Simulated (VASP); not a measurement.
# SiO2 (P4_2/mnm) in VASP: single point with HSE06

Aim: the single point of SiO2 with HSE06.

Program: VASP 6.6.1. These are calculated values, not measurements. Logs are shortened: lines on timing, memory, paths and dates and some standing lists are left out, and cuts for length are marked.

## Step 1: The cell of the first run

It takes space group P4_2/mnm (No. 136, tetragonal). Conventional cell: a = 4.185 Å, b = 4.185 Å, c = 2.669 Å, α = 90.00°, β = 90.00°, γ = 90.00°. Within 2.3 Å of Si (site symmetry mmm) lie 6 O at 1.76 to 1.81 Å. Within 2.3 Å of O (site symmetry m2m) lie 3 Si at 1.76 to 1.81 Å and 1 O at 2.30 Å.

## Step 2: Single point, HSE06

POSCAR

```
SiO2
1.0
    4.1851894797      0.0000000000      0.0000000000
    0.0000000000      4.1851894797      0.0000000000
    0.0000000000      0.0000000000      2.6688395709
Si O
2 4
Direct
    0.0000000000      0.0000000000      0.0000000000
    0.5000000000      0.5000000000      0.5000000000
    0.3061010388      0.3061010388      0.0000000000
    0.1938989612      0.8061010388      0.5000000000
    0.6938989612      0.6938989612      0.0000000000
    0.8061010388      0.1938989612      0.5000000000
```

INCAR.step1

```
SYSTEM = SiO2
PREC = Accurate
ENCUT = 520
EDIFF = 1E-5
ISMEAR = 0
SIGMA = 0.01
LREAL = .False.
LASPH = .True.
NELM = 60
ALGO = Normal
ISIF = 2
LWAVE = .True.
GGA = PE
NBANDS = 25
KPAR = 4
```

INCAR.step2

```
SYSTEM = SiO2
PREC = Accurate
ENCUT = 520
EDIFF = 1E-7
ISMEAR = 0
SIGMA = 0.01
LREAL = .False.
LASPH = .True.
NELM = 60
ALGO = Normal
ISIF = 2
LWAVE = .False.
LCHARG = .True.
GGA = PE
LHFCALC = .True.
HFSCREEN = 0.2079
PRECFOCK = Fast
LVHAR = .True.
ISTART = 1
NBANDS = 25
KPAR = 4
```

KPOINTS

```
Automatic mesh
0
Gamma
  4 4 6
  0 0 0
```

Potentials or basis: VASP PAW PBE potentials, release 64 (Si, O).

Run with:

```
> cat potpaw_PBE.64/Si/POTCAR potpaw_PBE.64/O/POTCAR > POTCAR
> cp INCAR.step1 INCAR
> mpirun -np 4 vasp_std > vasp.out
> cp INCAR.step2 INCAR
> mpirun -np 4 vasp_std > vasp.out
```

OUTCAR:

```text
SYSTEM = SiO2
   PREC = Accurate
   ENCUT = 520
   EDIFF = 1E-7
   ISMEAR = 0
   LREAL = .False.
   LASPH = .True.
   NELM = 60
   ISIF = 2
   GGA = PE
   LHFCALC = .True.
   HFSCREEN = 0.2079
   PRECFOCK = Fast
   ISTART = 1

 ion  position               nearest neighbor table
   1  0.000  0.000  0.000-   4 1.76   6 1.76   4 1.76   6 1.76   5 1.81   3 1.81
   2  0.500  0.500  0.500-   3 1.76   5 1.76   3 1.76   5 1.76   4 1.81   6 1.81
   3  0.306  0.306  0.000-   2 1.76   2 1.76   1 1.81
   4  0.194  0.806  0.500-   1 1.76   1 1.76   2 1.81
   5  0.694  0.694  0.000-   2 1.76   2 1.76   1 1.81
   6  0.806  0.194  0.500-   1 1.76   1 1.76   2 1.81

  LATTYP: Found a simple tetragonal cell.
 ALAT       =     4.1851894797
 C/A-ratio  =     0.6376866768

  Lattice vectors:

 A1 = (   4.1851894797,   0.0000000000,   0.0000000000)
 A2 = (   0.0000000000,   4.1851894797,   0.0000000000)
 A3 = (   0.0000000000,   0.0000000000,   2.6688395709)

Analysis of symmetry for initial positions (statically):
=====================================================================
 Subroutine PRICEL returns:
 Original cell was already a primitive cell.

 Routine SETGRP: Setting up the symmetry group for a
 simple tetragonal supercell.

 Subroutine GETGRP returns: Found 16 space group operations
 (whereof  8 operations were pure point group operations)
 out of a pool of 16 trial point group operations.

The static configuration has the point symmetry D_2h.
 The point group associated with its full space group is D_4h.

Analysis of symmetry for dynamics (positions and initial velocities):
=====================================================================
 Subroutine PRICEL returns:
 Original cell was already a primitive cell.

 Routine SETGRP: Setting up the symmetry group for a
 simple tetragonal supercell.

 Subroutine GETGRP returns: Found 16 space group operations
 (whereof  8 operations were pure point group operations)
 out of a pool of 16 trial point group operations.

The dynamic configuration has the point symmetry D_2h.
 The point group associated with its full space group is D_4h.

 Subroutine INISYM returns: Found 16 space group operations
 (whereof  8 operations are pure point group operations),
 and found     1 'primitive' translations

[... 110 lines left out ...]
   TEBEG  =    0.0;   TEEND  =   0.0 temperature during run
   PSTRESS=    0.0 pullay stress
   NELECT =      32.0000    total number of electrons
   NUPDOWN=      -1.0000    fix difference up-down
   EMIN   =  10.00;   EMAX   =-10.00  energy-range for DOS
   EFERMI =   0.00;   METHOD = LEGACY
   ISMEAR =     0;   SIGMA  =   0.01  broadening in eV -4-tet -1-fermi 0-gaus
   EFERMI_NEDOS =   21; number of points for ismear=-14 and -15
   IALGO  =     38    algorithm
   IMIX   =      1    mixing-type and parameters
     AMIX     =   0.40;   BMIX     =  1.00
     AMIX_MAG =   1.60;   BMIX_MAG =  1.00
  volume/ion in A,a.u.               =       7.79        52.58
  Fermi-wavevector in a.u.,A,eV,Ry     =   1.442804  2.726504 28.323011  2.081683
  Thomas-Fermi vector in A             =   2.561283
   LORBIT       =      0    0 simple, 1 ext, 2 COOP (PROOUT), +10 PAW based schemes
   GGA     = PE    functional components
   LHFCALC =     T    Hartree Fock is set to
   PRECFOCK=fast      Normal, Fast or Accurate (Low or Medium for compatibility)
   ENCUT4O =  -1.0   cutoff for four orbital integrals eV
   NKREDX  =     1    reduce k-point grid by
   NKREDY  =     1    reduce k-point grid by
   NKREDZ  =     1    reduce k-point grid by
   AEXX    =    0.2500 exact exchange contribution
   HFSCREEN=    0.2079 screening length (either q_TF or 0.3 A-1)
   HFSCREENC=   0.2079 screening length for correlation (either q_TF or 0.3 A-1)
   ENCUTFOCK=  -1.0 apply spherical cutoff to Coloumb kernel
   IVDW    =     0    specifies the selected vdW correction
   LEPSILON=     F    determine dielectric tensor
   LRPA    =     F    only Hartree local field effects (RPA)
 non-spin polarized calculation
 Gauss-broadening in eV      SIGMA  =   0.01
  energy-cutoff  :      520.00
  volume of cell :       46.75
 maximum number of plane-waves:      1282
 NGX is ok and might be reduce to    32

 number of electron      31.9999977 magnetization

 Free energy of the ion-electron system (eV)
  ---------------------------------------------------
  ext. energy  EPLUGINS =         0.00000000
  ---------------------------------------------------
  free energy    TOTEN  =       -57.29359506 eV

  energy without entropy =      -57.29359506  energy(sigma->0) =      -57.29359506

 E-fermi :   6.9300     XC(G=0): -10.0176

 val. band max:        6.7958551685   @ k =   0.0000   0.0000   0.0000
 cond. band min:      14.4394066990   @ k =   0.0000   0.0000   0.0000
 fundamental gap:      7.6435515305
 Fermi energy:         6.9299881879

 k-point     1 :       0.0000    0.0000    0.0000
  band No.  band energies     occupation
      1     -17.3860      2.00000
      2     -13.5961      2.00000
      3     -13.5961      2.00000
      4     -13.3235      2.00000
      5      -4.5854      2.00000
      6       0.1211      2.00000
[... 661 lines left out ...]
     24      22.9989      0.00000
     25      25.2300      0.00000

------------------------ aborting loop because EDIFF is reached ----------------------------------------

  FORCE on cell =-STRESS in cart. coord.  units (eV):
  Direction    XX          YY          ZZ          XY          YZ          ZX
  --------------------------------------------------------------------------------------
  -------------------------------------------------------------------------------------
  Total       -0.5350111     -0.5350111     -0.6427529      0.0000000      0.0000000      0.0000000
  in kB      -18.3366770    -18.3366770    -22.0293602      0.0000000      0.0000000      0.0000000
  external PRESSURE =     -19.5675714 kB  Pullay stress =       0.0000000 kB

 VOLUME and BASIS-vectors are now :
 -----------------------------------------------------------------------------
  energy-cutoff  :      520.00
  volume of cell :       46.75
      direct lattice vectors                 reciprocal lattice vectors
     4.185189480  0.000000000  0.000000000     0.238937808  0.000000000  0.000000000
     0.000000000  4.185189480  0.000000000     0.000000000  0.238937808  0.000000000
     0.000000000  0.000000000  2.668839571     0.000000000  0.000000000  0.374694684

 POSITION                                       TOTAL-FORCE (eV/Angst)
 -----------------------------------------------------------------------------------
      0.00000      0.00000      0.00000         0.000000      0.000000      0.000000
      2.09259      2.09259      1.33442         0.000000      0.000000      0.000000
      1.28109      1.28109      0.00000         0.032686      0.032686      0.000000
      0.81150      3.37369      1.33442        -0.032686      0.032686      0.000000
      2.90410      2.90410      0.00000        -0.032686     -0.032686      0.000000
      3.37369      0.81150      1.33442         0.032686     -0.032686      0.000000
 -----------------------------------------------------------------------------------
    total drift:                                0.000010      0.000011     -0.000013

  FREE ENERGIE OF THE ION-ELECTRON SYSTEM (eV)
  ---------------------------------------------------
  free  energy   TOTEN  =       -57.2935950581 eV

  energy  without entropy=      -57.2935950581  energy(sigma->0) =      -57.29359506
```

OSZICAR.step1:

```text
N       E                     dE             d eps       ncg     rms          rms(c)
DAV:   1     0.140382826170E+03    0.14038E+03   -0.17636E+04  1224   0.123E+03
DAV:   2    -0.437070297526E+02   -0.18409E+03   -0.17597E+03  1478   0.285E+02
DAV:   3    -0.508601601473E+02   -0.71531E+01   -0.71240E+01  1591   0.532E+01
DAV:   4    -0.509059998281E+02   -0.45840E-01   -0.45827E-01  1413   0.493E+00
DAV:   5    -0.509063696451E+02   -0.36982E-03   -0.36975E-03  1621   0.417E-01    0.175E+01
DAV:   6    -0.462102879577E+02    0.46961E+01   -0.13231E+01  1520   0.244E+01    0.804E+00
DAV:   7    -0.462480604869E+02   -0.37773E-01   -0.72650E-01  1440   0.504E+00    0.294E+00
DAV:   8    -0.462624803620E+02   -0.14420E-01   -0.23879E-02  1514   0.136E+00    0.109E+00
DAV:   9    -0.462691024008E+02   -0.66220E-02   -0.92636E-03  1481   0.821E-01    0.267E-01
DAV:  10    -0.462693083583E+02   -0.20596E-03   -0.44355E-04  1543   0.151E-01    0.432E-02
DAV:  11    -0.462692920772E+02    0.16281E-04   -0.74159E-05  1525   0.625E-02    0.745E-03
DAV:  12    -0.462692929662E+02   -0.88899E-06   -0.48166E-06   937   0.163E-02
   1 F= -.46269293E+02 E0= -.46269293E+02  d E =-.957314E-22
```

It took 7.1 min on 4 MPI ranks of Intel Xeon Platinum 8375C at 2.90GHz (Ice Lake), shared host; peak memory 0.27 GiB.

What came out:

```
Free energy            : -57.2936 eV
Pressure               : -2.0 GPa
Largest force          : 0.046 eV/Å
Band gap on the k mesh : 7.64 eV
```

Forces in eV/Å, atoms in the order of the input:
```
Si   0.000  0.000  0.000
Si   0.000  0.000  0.000
O    0.033  0.033  0.000
O   -0.033  0.033  0.000
O   -0.033 -0.033  0.000
O    0.033 -0.033  0.000
```

Stress tensor (GPa, compression positive):
```
-1.83  0.00  0.00
 0.00 -1.83  0.00
 0.00  0.00 -2.20
```

Levels at points of the mesh, in eV from the valence-band top:
| k point | band 14 | band 15 | band 16 | band 17 | band 18 | band 19 |
| --- | --- | --- | --- | --- | --- | --- |
| (0.00, 0.00, 0.00) | -0.82 | -0.82 | 0.00 | 7.64 | 8.73 | 10.58 |
| (0.50, 0.00, 0.00) | -2.59 | -1.08 | -1.08 | 9.88 | 9.88 | 11.19 |
| (0.50, 0.50, 0.00) | -2.70 | -2.42 | -2.42 | 9.57 | 9.57 | 12.25 |
| (0.00, 0.00, 0.50) | -3.23 | -2.83 | -2.83 | 11.35 | 11.35 | 14.95 |
| (0.50, 0.00, 0.50) | -2.27 | -1.85 | -1.85 | 10.97 | 10.97 | 12.01 |
| (0.50, 0.50, 0.50) | -1.81 | -1.66 | -1.66 | 9.28 | 9.28 | 13.16 |

Caveat: the PAW data sets were made with another functional, which shifts forces and pressure a little.
